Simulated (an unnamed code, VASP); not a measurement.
**Two plane-wave programs on Co**

Contents of INCAR:

```
  PREC = Accurate
  ENCUT = 520
  EDIFF = 1E-7
  ISMEAR = -1
  SIGMA = 0.05
  LREAL = False
  LASPH = True
  NELM = 150
  ALGO = Normal
  ISIF = 2
  LWAVE = False
  LCHARG = True
  ISPIN = 2
  MAGMOM = 1.577 1.603 1.603
  LORBIT = 11
  LMAXMIX = 4
  LELF = True
  LVHAR = True
  NBANDS = 24
```

Contents of KPOINTS:

```
Automatic mesh
0
Gamma
  11 11 15
```

The input POSCAR:

```
Co
1.0
    3.9063405031      0.0000000000      0.0000000000
   -1.9531702516      3.3829901115      0.0000000000
    0.0000000000      0.0000000000      2.4079836672
Co
3
Direct
    0.0000000000      0.0000000000      0.0000000000
    0.3333333333      0.6666666667      0.5000000000
    0.6666666667      0.3333333333      0.5000000000
```

Input for the unnamed code:

```yaml
crystal:
  lattice:
    - [3.9063405031, 0.0, 0.0]
    - [-1.9531702516, 3.3829901115, 0.0]
    - [0.0, 0.0, 2.4079836672]
  atoms:
    - { symbol: Co, position: [0.0, 0.0, 0.0], spin: 1.577 }
    - { symbol: Co, position: [0.3333333333, 0.6666666667, 0.5], spin: 1.603 }
    - { symbol: Co, position: [0.6666666667, 0.3333333333, 0.5], spin: 1.603 }
hamiltonian:
  xc: lda
  pseudopotentials:
    kind: paw
    paw:
      Co: "pseudopotentials/Co.paw"
basis:
  ecutwfc: 420
  fft_grid_basis: typed
kpoints:
  mp_grid: { grid: [11, 11, 15], shift: [0, 0, 0] }
magnetization:
  spin_polarized: true
scf:
  occupations: { method: fermi_dirac, width: 0.05 }
  lower_state_search: "off"
output:
  stress: true
  write_density: true
  write_potential: true
  elf: true
  volumetric_format: npy
```

Alike in both runs: task single point; functional LDA; k mesh 11 × 11 × 15; occupations fermi-dirac, width 0.05 eV; collinear spin.

```csv
,VASP,unnamed code
version,VASP 6.6.1,unnamed code
potentials or method,"VASP PAW LDA potentials, release 64 (Co)","plane waves (420 eV) with PAW, scalar-relativistic"
plane-wave cutoff (eV),520,420
valence electrons in the cell,27,51
```

|  | VASP | unnamed code | unnamed code less VASP |
| --- | --- | --- | --- |
| pressure (GPa) | -10.5 | -9.4 | +1.09 |
| traceless stress, the component that is largest in VASP (GPa) | 0.42 | 0.41 | -0.010 |
| net moment per atom (μB) | 1.57 | 1.60 | +0.032 |
| size of the moment on the site where the two differ most (μB) | 1.55 | 1.62 | +0.072 |

The unnamed code warns that its potentials were made for another functional, while VASP's fit it. LDA's correlation is that of Perdew and Zunger in VASP and of Perdew and Wang (1992) in the unnamed code. Site moments also hang on the region over which each program counts them. VASP's potentials hold 27 valence electrons a cell and the unnamed code's 51, so a difference there can come from the potentials and not from the codes.
